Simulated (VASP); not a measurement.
Input of a VASP 6.6.1 run:

INCAR

```
SYSTEM = ZnSnN2
PREC     = Accurate       ! precision mode
ENCUT    = 600            ! plane-wave cutoff, eV
EDIFF    = 1E-6           ! SCF threshold, eV
ISMEAR   = -1             ! smearing method
SIGMA    = 0.02           ! smearing width, eV
LREAL    = .FALSE.        ! projectors in reciprocal space
LASPH    = .TRUE.         ! aspherical terms in the spheres
NELM     = 120            ! most SCF steps
ALGO     = Normal         ! electronic algorithm
ISIF     = 2              ! what is computed and relaxed
LWAVE    = .FALSE.        ! write WAVECAR
LCHARG   = .FALSE.        ! write CHGCAR
GGA      = PS             ! functional
NBANDS   = 26             ! bands
GGA_COMPAT= .FALSE.
```

KPOINTS

```
Automatic mesh
0
Gamma
  6 6 6
  0.5 0.5 0.5
```

File POSCAR:

```
ZnSnN2
1.0
    1.6938911208      0.9779684946      5.4691800158
   -1.6938911208      0.9779684946      5.4691800158
    0.0000000000     -1.9559369891      5.4691800158
Zn Sn N
1 1 2
Direct
    1.0054824419      0.0054824419      0.0054824419
    0.4950926469      0.4950926469      0.4950926469
    0.3722977454      0.3722977454      0.3722977454
    0.8771271658      0.8771271658      0.8771271658
```

Potentials or basis: VASP PAW PBE potentials, release 64 (Zn, Sn_d, N).

Launch:

```sh
$ cat potpaw_PBE.64/Zn/POTCAR potpaw_PBE.64/Sn_d/POTCAR potpaw_PBE.64/N/POTCAR > POTCAR
$ mpirun -np 1 vasp_std > vasp.out
```

What does it give for the band gap on the k mesh?

Zero (filled and empty bands touch).

What does it give for the pressure?

-0.5 GPa.

What does it give for the largest force?

0.181 eV/Å.

Forces on the atoms (eV/Å):
```
Zn   0.000  0.000  0.025
Sn   0.000  0.000 -0.032
N    0.000  0.000 -0.174
N    0.000  0.000  0.181
```

Caveat: the k points lie up to 0.36 Å⁻¹ apart; semilocal functionals underestimate gaps, and a narrow one can read as zero; the PAW data sets were made with another functional, which shifts forces and pressure a little; spin-orbit coupling is left out, which moves the levels of the heavy elements.

Run time: the PBEsol single point behind this (4 atoms in its input) took 87 s of wall time on one MPI rank of Intel Xeon 8481C. The host was shared with other jobs.
